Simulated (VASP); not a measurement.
# MgSe (Imm2) in VASP: further runs

The runs below take MgSe through single point, with PBEsol.

Everything below comes from runs of VASP 6.6.1. Logs are shortened: lines on timing, memory, paths and dates and some standing lists are left out, and cuts for length are marked.

### 1 The cell of the first run

It takes space group Imm2 (No. 44, orthorhombic). The conventional cell has a = 4.188 Å, b = 4.240 Å, c = 5.922 Å, α = 90.00°, β = 90.00°, γ = 90.00°. Within 3.4 Å of Mg (site symmetry mm2) lie 4 Se at 2.57 to 2.58 Å. Se (site symmetry mm2) has 4 Mg at 2.57 to 2.58 Å within 3.4 Å.

### 2 Single point, PBEsol (strained cell)

File INCAR:

```
SYSTEM = MgSe
  ALGO = Normal
  EDIFF = 1E-6
  ENCUT = 600
  GGA = PS
  GGA_COMPAT = .False.
  ISIF = 2
  ISMEAR = 0
  LASPH = .True.
  LCHARG = .False.
  LREAL = .False.
  LWAVE = .False.
  NBANDS = 11
  NELM = 120
  PREC = Accurate
  SIGMA = 0.02
```

File KPOINTS:

```
k-points
0
Gamma
  6 6 6
  0 0 0
```

File POSCAR:

```
MgSe
1.0
    0.0185533206      2.9796632940      2.9611099734
    2.9796632940      0.0185533206      2.9611099734
    2.9982166146      2.9982166146      0.0000000000
Mg Se
1 1
Direct
    0.0012030861      0.0012030861     -0.0012030861
    0.2487969139      0.2487969139      0.2512030861
```

Potentials or basis: VASP PAW PBE potentials, release 64 (Mg, Se).

Started as:

```console
cat potpaw_PBE.64/Mg/POTCAR potpaw_PBE.64/Se/POTCAR > POTCAR
mpirun -np 1 vasp_std > vasp.out
```

OUTCAR:

```text
SYSTEM = MgSe
   EDIFF = 1E-6
   ENCUT = 600
   GGA = PS
   ISIF = 2
   ISMEAR = 0
   LASPH = .True.
   LREAL = .False.
   NELM = 120
   PREC = Accurate

 ion  position               nearest neighbor table
   1  0.001  0.001  0.999-   2 2.57   2 2.57   2 2.58   2 2.58
   2  0.249  0.249  0.251-   1 2.57   1 2.57   1 2.58   1 2.58

  LATTYP: Found a body centered orthorhombic cell.
 ALAT       =     4.1876418841
 B/A-ratio  =     1.0125313283
 C/A-ratio  =     1.4142135624

  Lattice vectors:

 A1 = (   2.9796632940,   0.0185533206,  -2.9611099734)
 A2 = (  -2.9796632940,  -0.0185533206,  -2.9611099734)
 A3 = (   0.0185533206,   2.9796632940,   2.9611099734)

Analysis of symmetry for initial positions (statically):
=====================================================================
 Subroutine PRICEL returns:
 Original cell was already a primitive cell.

 Routine SETGRP: Setting up the symmetry group for a
 body centered orthorhombic supercell.

 Subroutine GETGRP returns: Found  4 space group operations
 (whereof  4 operations were pure point group operations)
 out of a pool of  8 trial point group operations.

The static configuration has the point symmetry C_2v.

Analysis of symmetry for dynamics (positions and initial velocities):
=====================================================================
 Subroutine PRICEL returns:
 Original cell was already a primitive cell.

 Routine SETGRP: Setting up the symmetry group for a
 body centered orthorhombic supercell.

 Subroutine GETGRP returns: Found  4 space group operations
 (whereof  4 operations were pure point group operations)
 out of a pool of  8 trial point group operations.

The dynamic configuration has the point symmetry C_2v.

 Subroutine INISYM returns: Found  4 space group operations
 (whereof  4 operations are pure point group operations),
 and found     1 'primitive' translations

----------------------------------------------------------------------------------------

                                     Primitive cell

  volume of cell :      52.5778

  direct lattice vectors                    reciprocal lattice vectors
     0.018553321  2.979663294  2.961109973    -0.168855600  0.168855600  0.168855600
     2.979663294  0.018553321  2.961109973     0.168855600 -0.168855600  0.168855600
     2.998216615  2.998216615  0.000000000     0.166765803  0.166765803 -0.168855600

  length of vectors
     4.200822520  4.200822520  4.240118599     0.292466478  0.292466478  0.290058407

  position of ions in fractional coordinates (direct lattice)
     0.001203086  0.001203086  0.998796914
     0.248796914  0.248796914  0.251203086

  ion indices of the primitive-cell ions
   primitive index   ion index
                 1           1
[... 86 lines left out ...]
   EMIN   =  10.00;   EMAX   =-10.00  energy-range for DOS
   EFERMI =   0.00;   METHOD = LEGACY
   ISMEAR =     0;   SIGMA  =   0.02  broadening in eV -4-tet -1-fermi 0-gaus
   EFERMI_NEDOS =   21; number of points for ismear=-14 and -15
   IALGO  =     38    algorithm
   IMIX   =      4    mixing-type and parameters
     AMIX     =   0.40;   BMIX     =  1.00
     AMIX_MAG =   1.60;   BMIX_MAG =  1.00
  volume/ion in A,a.u.               =      26.29       177.41
  Fermi-wavevector in a.u.,A,eV,Ry     =   0.873985  1.651593 10.392815  0.763850
  Thomas-Fermi vector in A             =   1.993453
   LORBIT       =      0    0 simple, 1 ext, 2 COOP (PROOUT), +10 PAW based schemes
   GGA     = PS    functional components
   LHFCALC =     F    Hartree Fock is set to
   AEXX    =    0.0000 exact exchange contribution
   IVDW    =     0    specifies the selected vdW correction
   LEPSILON=     F    determine dielectric tensor
   LRPA    =     F    only Hartree local field effects (RPA)
 non-spin polarized calculation
 Gauss-broadening in eV      SIGMA  =   0.02
  energy-cutoff  :      600.00
  volume of cell :       52.58
 maximum number of plane-waves:      1807
 NGX is ok and might be reduce to    36
   NGX = 17   NGY = 17   NGZ = 17

 number of electron       8.0000000 magnetization

 Free energy of the ion-electron system (eV)
  ---------------------------------------------------
  ext. energy  EPLUGINS =         0.00000000
  ---------------------------------------------------
  free energy    TOTEN  =        -8.00411935 eV

  energy without entropy =       -8.00411935  energy(sigma->0) =       -8.00411935

 E-fermi :   0.7038     XC(G=0):  -8.3538

 val. band max:        0.6141684620   @ k =   0.0000   0.0000   0.0000
 cond. band min:       3.0808967152   @ k =   0.0000   0.0000   0.0000
 fundamental gap:      2.4667282532
 Fermi energy:         0.7038242761

 k-point     1 :       0.0000    0.0000    0.0000
  band No.  band energies     occupation
      1     -11.0419      2.00000
      2       0.5398      2.00000
      3       0.5927      2.00000
      4       0.6142      2.00000
      5       3.0809      0.00000
      6       7.5611      0.00000
      7       7.6417      0.00000
      8       7.7136      0.00000
      9      10.7768      0.00000
     10      10.8791      0.00000
     11      12.1181      0.00000
[... 309 lines left out ...]
 k-point    24 :       0.5000    0.5000    0.1667
  band No.  band energies     occupation
      1     -10.3449      2.00000
      2      -2.1788      2.00000
      3      -0.9300      2.00000
      4      -0.3441      2.00000
      5       4.5614      0.00000
      6       6.1238      0.00000
      7       9.2747      0.00000
      8      10.1755      0.00000
      9      11.3706      0.00000
     10      13.4573      0.00000
     11      14.3353      0.00000

 [... further k-points ...]

------------------------ aborting loop because EDIFF is reached ----------------------------------------

  FORCE on cell =-STRESS in cart. coord.  units (eV):
  Direction    XX          YY          ZZ          XY          YZ          ZX
  --------------------------------------------------------------------------------------
  -------------------------------------------------------------------------------------
  Total       -0.0883468     -0.0883468     -0.0554662     -0.0925139      0.0000000      0.0000000
  in kB       -2.6921516     -2.6921516     -1.6901947     -2.8191335      0.0000000      0.0000000
  external PRESSURE =      -2.3581660 kB  Pullay stress =       0.0000000 kB

 VOLUME and BASIS-vectors are now :
 -----------------------------------------------------------------------------
  energy-cutoff  :      600.00
  volume of cell :       52.58
      direct lattice vectors                 reciprocal lattice vectors
     0.018553321  2.979663294  2.961109973    -0.168855600  0.168855600  0.168855600
     2.979663294  0.018553321  2.961109973     0.168855600 -0.168855600  0.168855600
     2.998216615  2.998216615  0.000000000     0.166765803  0.166765803 -0.168855600

 POSITION                                       TOTAL-FORCE (eV/Angst)
 -----------------------------------------------------------------------------------
      2.99822      2.99822      0.00712        -0.000000     -0.000000      0.000756
      1.49911      1.49911      1.47343         0.000000      0.000000     -0.000756
 -----------------------------------------------------------------------------------
    total drift:                                0.000000      0.000000      0.000039

  FREE ENERGIE OF THE ION-ELECTRON SYSTEM (eV)
  ---------------------------------------------------
  free  energy   TOTEN  =        -8.0041193509 eV

  energy  without entropy=       -8.0041193509  energy(sigma->0) =       -8.00411935
```

OSZICAR:

```text
N       E                     dE             d eps       ncg     rms          rms(c)
DAV:   1     0.288992080683E+02    0.28899E+02   -0.35027E+03  1012   0.636E+02
DAV:   2    -0.613943741208E+01   -0.35039E+02   -0.33683E+02  1198   0.101E+02
DAV:   3    -0.835287380735E+01   -0.22134E+01   -0.22099E+01  1259   0.277E+01
DAV:   4    -0.836801102669E+01   -0.15137E-01   -0.15136E-01  1179   0.270E+00
DAV:   5    -0.836812956033E+01   -0.11853E-03   -0.11853E-03  1223   0.234E-01    0.292E+00
DAV:   6    -0.804510019616E+01    0.32303E+00   -0.65771E-01  1117   0.282E+00    0.173E+00
DAV:   7    -0.800300828541E+01    0.42092E-01   -0.23880E-01  1183   0.181E+00    0.948E-01
DAV:   8    -0.800434295671E+01   -0.13347E-02   -0.10412E-02  1171   0.518E-01    0.337E-01
DAV:   9    -0.800408011228E+01    0.26284E-03   -0.56490E-04  1207   0.111E-01    0.171E-01
DAV:  10    -0.800411749134E+01   -0.37379E-04   -0.34625E-04  1129   0.760E-02    0.194E-02
DAV:  11    -0.800411881247E+01   -0.13211E-05   -0.22617E-05  1210   0.193E-02    0.187E-02
DAV:  12    -0.800411935089E+01   -0.53842E-06   -0.14859E-06  1159   0.592E-03
   1 F= -.80041194E+01 E0= -.80041194E+01  d E =-.978777E-13
```

It took 15 s on 1 thread of Intel Xeon 6975P-C (Granite Rapids), shared host; peak memory 0.22 GiB.

What came out:

```yaml
Free_energy: -8.0041 eV
Pressure: -0.2 GPa
Band_gap_on_the_k_mesh: 2.47 eV
```

Caveat: the cell differs from its parent crystal (strained cell); the PAW data sets were made with another functional, which shifts forces and pressure a little.

### 3 Single point, PBEsol (strained cell)

File INCAR:

```
PREC = Accurate
ENCUT = 600
EDIFF = 1E-6
ISMEAR = 0
SIGMA = 0.02
LREAL = False
LASPH = True
NELM = 120
ALGO = Normal
ISIF = 2
LWAVE = False
LCHARG = True
GGA = PS
LELF = True
LVHAR = True
NBANDS = 11
GGA_COMPAT = False
```

File KPOINTS:

```
Automatic mesh
0
Gamma
  6 6 6
```

File POSCAR:

```
MgSe
1.0
    0.0184559013      2.9797607134      2.9577521290
    2.9797607134      0.0184559013      2.9577521290
    2.9982166146      2.9982166146     -0.0000000001
Mg Se
1 1
Direct
    0.0012030861      0.0012030861     -0.0012030861
    0.2487969139      0.2487969139      0.2512030861
```

Potentials or basis: VASP PAW PBE potentials, release 64 (Mg, Se).

Started as:

```console
cat potpaw_PBE.64/Mg/POTCAR potpaw_PBE.64/Se/POTCAR > POTCAR
mpirun -np 1 vasp_std > vasp.out
```

Run time: 16 s. Hardware: 1 thread of Intel Xeon 6975P-C (Granite Rapids), shared host; peak memory 0.22 GiB.

The run converged. Its results:

```
Free energy            : -8.0042 eV
Pressure               : -0.2 GPa
Band gap on the k mesh : 2.47 eV
```

Stress tensor (GPa, compression positive):
```
-0.23 -0.28  0.00
-0.28 -0.23  0.00
 0.00  0.00 -0.11
```

Levels at points of the mesh, in eV from the valence-band top:
```tsv
k point	band 1	band 2	band 3	band 4	band 5	band 6	band 7	band 8	band 9
(0.00, 0.00, 0.00)	-11.66	-0.07	-0.02	0.00	2.47	6.95	7.03	7.10	10.16
(0.50, 0.00, 0.00)	-11.09	-3.27	-0.45	-0.39	4.07	6.73	6.85	7.98	11.42
(0.50, 0.50, 0.00)	-10.91	-2.97	-1.23	-1.12	3.24	4.75	10.62	11.11	11.14
(0.00, 0.00, 0.50)	-11.10	-3.29	-0.38	-0.38	4.13	6.85	6.86	7.98	11.39
(0.50, 0.00, 0.50)	-10.92	-3.01	-1.14	-1.14	3.26	4.80	10.52	11.10	11.22
```

Caveat: the cell differs from its parent crystal (strained cell); the PAW data sets were made with another functional, which shifts forces and pressure a little.

[end of part 1 of 2]
